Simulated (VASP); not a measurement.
Write the native input for VASP 6.6.1 that does the following.

* Task: single point
* Functional: PBE
* Potentials or basis: VASP PAW PBE potentials, release 64 (Ga_d, As)
* Cutoff: 500 eV
* k mesh: 8 × 6 × 10
* Occupations: gaussian, width 0.01 eV
* Spin: no spin polarisation
* Dipole correction: no
* Further INCAR settings: ALGO = Normal; EDIFF = 1e-06; NBANDS = 26

The structure of GaAs lies in POSCAR:

```
GaAs
1.0
    4.1802144461      0.0000000000      0.0000000000
    0.0000000000      5.9117160360      0.0000000000
    0.0000000000      0.0000000000      4.0127813597
Ga As
2 2
Direct
    0.0000000000      0.0022503449     -0.0000059500
    0.5000000000      0.5022503449      0.4999940500
    0.5000000000      0.2477496551     -0.0000059500
    0.0000000000      0.7477496551      0.4999940500
```

These files were run (other wordings do the same):

INCAR

```
PREC = Accurate
ENCUT = 500
EDIFF = 1E-6
ISMEAR = 0
SIGMA = 0.01
LREAL = False
LASPH = True
NELM = 120
ALGO = Normal
ISIF = 2
LWAVE = False
LCHARG = False
GGA = PE
NBANDS = 26
GGA_COMPAT = False
```

KPOINTS

```
regular mesh
0
Gamma
  8 6 10
```

Potentials or basis: VASP PAW PBE potentials, release 64 (Ga_d, As).

Run with:

```sh
$ cat potpaw_PBE.64/Ga_d/POTCAR potpaw_PBE.64/As/POTCAR > POTCAR
$ mpirun -np 1 vasp_std > vasp.out
```

It gave:

| Quantity | Value |
| --- | --- |
| Pressure | -2.3 GPa |
| Band gap on the k mesh | 0.06 eV |

Caveat: semilocal functionals underestimate gaps, and a narrow one can read as zero.

Wall time 5.2 min on 1 thread of Intel Xeon 8259CL (shared host), peak memory 0.37 GiB.
